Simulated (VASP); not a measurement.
# BC7 (P-6m2) in VASP: single point with PBE

Aim: the single point of BC7 with PBE.

Everything below comes from runs of VASP 6.6.1. Logs are shortened: lines on timing, memory, paths and dates and some standing lists are left out, and cuts for length are marked.

## 1. The cell of the first run

It takes space group P-6m2 (No. 187, hexagonal). The conventional cell has a = 4.832 Å, b = 4.832 Å, c = 6.752 Å, α = 90.00°, β = 90.00°, γ = 120.00°. B (site symmetry -6m2) has 2 C at 1.47 Å within 2.0 Å. Within 1.9 Å of C (site symmetry mm2) lie 2 C at 1.40 Å. Within 1.7 Å of C (site symmetry 3m) lie 2 C at 1.24 to 1.34 Å. C (site symmetry 3m) has 1 C at 1.24 Å and 1 B at 1.47 Å within 1.7 Å.

The cell was generated, and may not be a known phase.

## 2. Single point, PBE

INCAR

```
PREC = Accurate ; ENCUT = 600
EDIFF = 1E-6 ; ISMEAR = 0
SIGMA = 0.2 ; LREAL = F
LASPH = T ; NELM = 120
ALGO = Normal ; ISIF = 2
LWAVE = F ; LCHARG = F
GGA = PE ; NBANDS = 26
GGA_COMPAT = F
```

KPOINTS

```
regular mesh
0
Gamma
  5 5 3
```

POSCAR

```
BC7
1.0
    4.8317934425     -0.0000000033      0.0000000000
   -2.4158967184      4.1844558687      0.0000000000
    0.0000000000      0.0000000000      6.7524746361
B C
1 7
Direct
    0.6666666667      0.3333333333      0.0000000000
    0.0969151799      0.9030848201      0.0000000000
    0.0969151799      0.1938303598      0.0000000000
    0.8061696402      0.9030848201      0.0000000000
    0.6666666667      0.3333333333      0.5990788642
    0.6666666667      0.3333333333      0.4009211358
    0.6666666667      0.3333333333      0.2177683956
    0.6666666667      0.3333333333      0.7822316044
```

Potentials or basis: VASP PAW PBE potentials, release 64 (B, C).

Command:

```bash
$ cat potpaw_PBE.64/B/POTCAR potpaw_PBE.64/C/POTCAR > POTCAR
$ mpirun -np 1 vasp_std > vasp.out
```

OUTCAR:

```text
PREC = Accurate
   ENCUT = 600
   EDIFF = 1E-6
   ISMEAR = 0
   LREAL = F
   LASPH = T
   NELM = 120
   ISIF = 2
   GGA = PE

 ion  position               nearest neighbor table
   1  0.667  0.333  0.000-   7 1.47   8 1.47
   2  0.097  0.903  0.000-   4 1.40   3 1.40
   3  0.097  0.194  0.000-   4 1.40   2 1.40
   4  0.806  0.903  0.000-   2 1.40   3 1.40
   5  0.667  0.333  0.599-   8 1.24   6 1.34
   6  0.667  0.333  0.401-   7 1.24   5 1.34
   7  0.667  0.333  0.218-   6 1.24   1 1.47
   8  0.667  0.333  0.782-   5 1.24   1 1.47

  LATTYP: Found a hexagonal cell.
 ALAT       =     4.8317934425
 C/A-ratio  =     1.3975089615

  Lattice vectors:

 A1 = (   4.8317934425,  -0.0000000033,   0.0000000000)
 A2 = (  -2.4158967184,   4.1844558687,   0.0000000000)
 A3 = (   0.0000000000,   0.0000000000,   6.7524746361)

Analysis of symmetry for initial positions (statically):
=====================================================================
 Subroutine PRICEL returns:
 Original cell was already a primitive cell.

 Routine SETGRP: Setting up the symmetry group for a
 hexagonal supercell.

 Subroutine GETGRP returns: Found 12 space group operations
 (whereof 12 operations were pure point group operations)
 out of a pool of 24 trial point group operations.

The static configuration has the point symmetry D_3h.

Analysis of symmetry for dynamics (positions and initial velocities):
=====================================================================
 Subroutine PRICEL returns:
 Original cell was already a primitive cell.

 Routine SETGRP: Setting up the symmetry group for a
 hexagonal supercell.

 Subroutine GETGRP returns: Found 12 space group operations
 (whereof 12 operations were pure point group operations)
 out of a pool of 24 trial point group operations.

The dynamic configuration has the point symmetry D_3h.

 Subroutine INISYM returns: Found 12 space group operations
 (whereof 12 operations are pure point group operations),
 and found     1 'primitive' translations

----------------------------------------------------------------------------------------

                                     Primitive cell

  volume of cell :     136.5244

  direct lattice vectors                    reciprocal lattice vectors
     4.831793443 -0.000000003  0.000000000     0.206962490  0.119489849  0.000000000
    -2.415896718  4.184455869  0.000000000     0.000000000  0.238979698  0.000000000
     0.000000000  0.000000000  6.752474636     0.000000000  0.000000000  0.148093855

  length of vectors
     4.831793443  4.831793443  6.752474636     0.238979698  0.238979698  0.148093855

  position of ions in fractional coordinates (direct lattice)
     0.666666667  0.333333333  0.000000000
     0.096915180  0.903084820  0.000000000
     0.096915180  0.193830360  0.000000000
     0.806169640  0.903084820  0.000000000
     0.666666667  0.333333333  0.599078864
     0.666666667  0.333333333  0.400921136
     0.666666667  0.333333333  0.217768396
     0.666666667  0.333333333  0.782231604

  ion indices of the primitive-cell ions
   primitive index   ion index
                 1           1
                 2           2
                 3           3
                 4           4
                 5           5
                 6           6
                 7           7
                 8           8

----------------------------------------------------------------------------------------

 KPOINTS: regular mesh

Automatic generation of k-mesh.
 Grid dimensions read from file:
 generate k-points for:    5    5    3

 Generating k-lattice:

  Cartesian coordinates                     Fractional coordinates (reciprocal lattice)
     0.041392498  0.023897970  0.000000000     0.200000000  0.000000000  0.000000000
     0.000000000  0.047795940  0.000000000    -0.000000000  0.200000000  0.000000000
     0.000000000  0.000000000  0.049364618     0.000000000  0.000000000  0.333333333

  Length of vectors
     0.047795940  0.047795940  0.049364618

  Shift w.r.t. Gamma in fractional coordinates (k-lattice)
     0.000000000  0.000000000  0.000000000

 Subroutine IBZKPT returns following result:
 ===========================================

 Found     10 irreducible k-points:

 Following reciprocal coordinates:
            Coordinates               Weight
  0.000000  0.000000  0.000000      1.000000
  0.200000 -0.000000  0.000000      6.000000
  0.400000  0.000000  0.000000      6.000000
  0.200000  0.200000  0.000000      6.000000
  0.400000  0.200000  0.000000      6.000000
  0.000000  0.000000  0.333333      2.000000
  0.200000 -0.000000  0.333333     12.000000
  0.400000  0.000000  0.333333     12.000000
  0.200000  0.200000  0.333333     12.000000
  0.400000  0.200000  0.333333     12.000000
   k-points           NKPTS =     10   k-points in BZ     NKDIM =     10   number of bands    NBANDS=     26
   number of dos      NEDOS =    301   number of ions     NIONS =      8
   total plane-waves  NPLWV =  86400
   dimension x,y,z NGX =    40 NGY =   40 NGZ =   54
   dimension x,y,z NGXF=    80 NGYF=   80 NGZF=  108
   ions per type =               1   7
   NGX,Y,Z   is equivalent  to a cutoff of  13.76, 13.76, 13.29 a.u.
   NGXF,Y,Z  is equivalent  to a cutoff of  27.53, 27.53, 26.59 a.u.
 SYSTEM =  unknown system
   PREC   = accura    normal or accurate (medium, high low for compatibility)
   ISTART =      0    job   : 0-new  1-cont  2-samecut
   ICHARG =      2    charge: 1-file 2-atom 10-const
   ISPIN  =      1    spin polarized calculation?
   LNONCOLLINEAR =      F non collinear calculations
   LSORBIT =      F    spin-orbit coupling
   LASPH  =      T    aspherical Exc in radial PAW
   ENCUT  =  600.0 eV  44.10 Ry    6.64 a.u.   9.65  9.65 13.49*2*pi/ulx,y,z
   NELM   =    120;   NELMIN=  2; NELMDL= -5     # of ELM steps
   EDIFF  = 0.1E-05   stopping-criterion for ELM
   LREAL  =      F    real-space projection
   EDIFFG = 0.1E-04   stopping-criterion for IOM
   NSW    =      0    number of steps for IOM
   IBRION =     -1    ionic relax: 0-MD 1-quasi-New 2-CG
   NFREE  =      0    steps in history (QN), initial steepest desc. (CG)
   ISIF   =      2    stress and relaxation
   ISYM   =      2    0-nonsym 1-usesym 2-fastsym
   POTIM  = 0.5000    time-step for ionic-motion
   TEBEG  =    0.0;   TEEND  =   0.0 temperature during run
   PSTRESS=    0.0 pullay stress
   NELECT =      31.0000    total number of electrons
   NUPDOWN=      -1.0000    fix difference up-down
   EMIN   =  10.00;   EMAX   =-10.00  energy-range for DOS
   EFERMI =   0.00;   METHOD = LEGACY
   ISMEAR =     0;   SIGMA  =   0.20  broadening in eV -4-tet -1-fermi 0-gaus
   EFERMI_NEDOS =   21; number of points for ismear=-14 and -15
   IALGO  =     38    algorithm
   IMIX   =      4    mixing-type and parameters
     AMIX     =   0.40;   BMIX     =  1.00
     AMIX_MAG =   1.60;   BMIX_MAG =  1.00
  volume/ion in A,a.u.               =      17.07       115.16
  Fermi-wavevector in a.u.,A,eV,Ry     =   0.998754  1.887372 13.571947  0.997510
  Thomas-Fermi vector in A             =   2.130999
   LORBIT       =      0    0 simple, 1 ext, 2 COOP (PROOUT), +10 PAW based schemes
   GGA     = PE    functional components
   LHFCALC =     F    Hartree Fock is set to
   AEXX    =    0.0000 exact exchange contribution
   IVDW    =     0    specifies the selected vdW correction
   LEPSILON=     F    determine dielectric tensor
   LRPA    =     F    only Hartree local field effects (RPA)
 non-spin polarized calculation
 Gauss-broadening in eV      SIGMA  =   0.20
  energy-cutoff  :      600.00
  volume of cell :      136.52
 maximum number of plane-waves:      4587
 NGX is ok and might be reduce to    40

 number of electron      30.9999997 magnetization

 Free energy of the ion-electron system (eV)
  ---------------------------------------------------
  ext. energy  EPLUGINS =         0.00000000
  ---------------------------------------------------
  free energy    TOTEN  =       -57.30138337 eV

  energy without entropy =      -57.23864986  energy(sigma->0) =      -57.27001661

 E-fermi :  -1.0084     XC(G=0):  -7.2496

 val. band max:       -1.1154402533   @ k =   0.2000  -0.0000   0.3333
 cond. band min:      -0.9539734120   @ k =   0.2000   0.2000   0.3333
 fundamental gap:      0.1614668414
 Fermi energy:        -1.0083813294

 k-point     1 :       0.0000    0.0000    0.0000
  band No.  band energies     occupation
      1     -19.0298      2.00000
      2     -16.0925      2.00000
      3     -14.4895      2.00000
      4     -12.2830      2.00000
      5      -9.4322      2.00000
      6      -8.6267      2.00000
[... 18 lines left out ...]
     25       6.9525      0.00000
     26       7.0134      0.00000

 k-point     2 :       0.2000   -0.0000    0.0000
  band No.  band energies     occupation
      1     -19.0085      2.00000
      2     -16.0979      2.00000
      3     -14.4815      2.00000
      4     -12.3593      2.00000
      5      -9.6186      2.00000
      6      -8.5991      2.00000
[... 18 lines left out ...]
     25       7.0281      0.00000
     26       7.6203      0.00000

 k-point     3 :       0.4000    0.0000    0.0000
  band No.  band energies     occupation
      1     -18.9732      2.00000
      2     -16.1075      2.00000
      3     -14.4685      2.00000
      4     -12.4796      2.00000
      5      -9.8031      2.00000
      6      -8.5514      2.00000
[... 166 lines left out ...]
 k-point     9 :       0.2000    0.2000    0.3333
  band No.  band energies     occupation
      1     -18.9796      2.00000
      2     -16.0663      2.00000
      3     -14.6453      2.00000
      4     -11.9844      2.00000
      5     -10.4601      2.00000
      6      -8.4438      2.00000
[... 18 lines left out ...]
     25       7.7182      0.00000
     26       8.1441      0.00000

 k-point    10 :       0.4000    0.2000    0.3333
  band No.  band energies     occupation
      1     -18.9620      2.00000
      2     -16.0636      2.00000
      3     -14.6615      2.00000
      4     -12.0048      2.00000
      5     -10.5377      2.00000
      6      -8.5916      2.00000
[... 18 lines left out ...]
     25       7.0930      0.00000
     26       8.1181      0.00000

------------------------ aborting loop because EDIFF is reached ----------------------------------------

  FORCE on cell =-STRESS in cart. coord.  units (eV):
  Direction    XX          YY          ZZ          XY          YZ          ZX
  --------------------------------------------------------------------------------------
  -------------------------------------------------------------------------------------
  Total        0.2578719      0.2578719     -0.3960946     -0.0000000     -0.0000000      0.0000000
  in kB        3.0262460      3.0262460     -4.6483542     -0.0000000     -0.0000000      0.0000000
  external PRESSURE =       0.4680459 kB  Pullay stress =       0.0000000 kB

 VOLUME and BASIS-vectors are now :
 -----------------------------------------------------------------------------
  energy-cutoff  :      600.00
  volume of cell :      136.52
      direct lattice vectors                 reciprocal lattice vectors
     4.831793443 -0.000000003  0.000000000     0.206962490  0.119489849  0.000000000
    -2.415896718  4.184455869  0.000000000     0.000000000  0.238979698  0.000000000
     0.000000000  0.000000000  6.752474636     0.000000000  0.000000000  0.148093855

 POSITION                                       TOTAL-FORCE (eV/Angst)
 -----------------------------------------------------------------------------------
      2.41590      1.39482      0.00000         0.000000     -0.000000      0.000000
     -1.71349      3.77892      0.00000         0.176335     -0.101807      0.000000
      0.00000      0.81107      0.00000         0.000000      0.203614     -0.000000
      1.71349      3.77892      0.00000        -0.176335     -0.101807      0.000000
      2.41590      1.39482      4.04526         0.000000     -0.000000     -0.087217
      2.41590      1.39482      2.70721         0.000000     -0.000000      0.087217
      2.41590      1.39482      1.47048         0.000000     -0.000000     -0.037555
      2.41590      1.39482      5.28200         0.000000     -0.000000      0.037555
 -----------------------------------------------------------------------------------
    total drift:                               -0.000001      0.000000      0.000000

  FREE ENERGIE OF THE ION-ELECTRON SYSTEM (eV)
  ---------------------------------------------------
  free  energy   TOTEN  =       -57.3013833653 eV

  energy  without entropy=      -57.2386498607  energy(sigma->0) =      -57.27001661
```

Run time: 41 s. Hardware: 1 thread of Intel Xeon (Emerald Rapids), shared host; peak memory 0.28 GiB.

What came out:

| Quantity | Value |
| --- | --- |
| Free energy | -57.3014 eV |
| Pressure | 0.0 GPa |
| Largest force | 0.204 eV/Å |
| Band gap on the k mesh | zero (an odd number of electrons rules out a gap without spin polarisation) |

Forces in eV/Å, atoms in the order of the input:
```
B    0.000  0.000  0.000
C    0.176 -0.102  0.000
C    0.000  0.204  0.000
C   -0.176 -0.102  0.000
C    0.000  0.000 -0.087
C    0.000  0.000  0.087
C    0.000  0.000 -0.038
C    0.000  0.000  0.038
```

Levels at points of the mesh, in eV from the Fermi level:
| k point | band 13 | band 14 | band 15 | band 16 | band 17 | band 18 | band 19 | band 20 |
| --- | --- | --- | --- | --- | --- | --- | --- | --- |
| (0.00, 0.00, 0.00) | -1.45 | -1.45 | -1.35 | -1.35 | 2.13 | 2.13 | 3.82 | 3.82 |

Caveat: an odd number of electrons without spin polarisation forces a metal; a magnetic or distorted state may lie lower.

The gap in the log of VASP goes by the Fermi energy; the results here count the filled bands.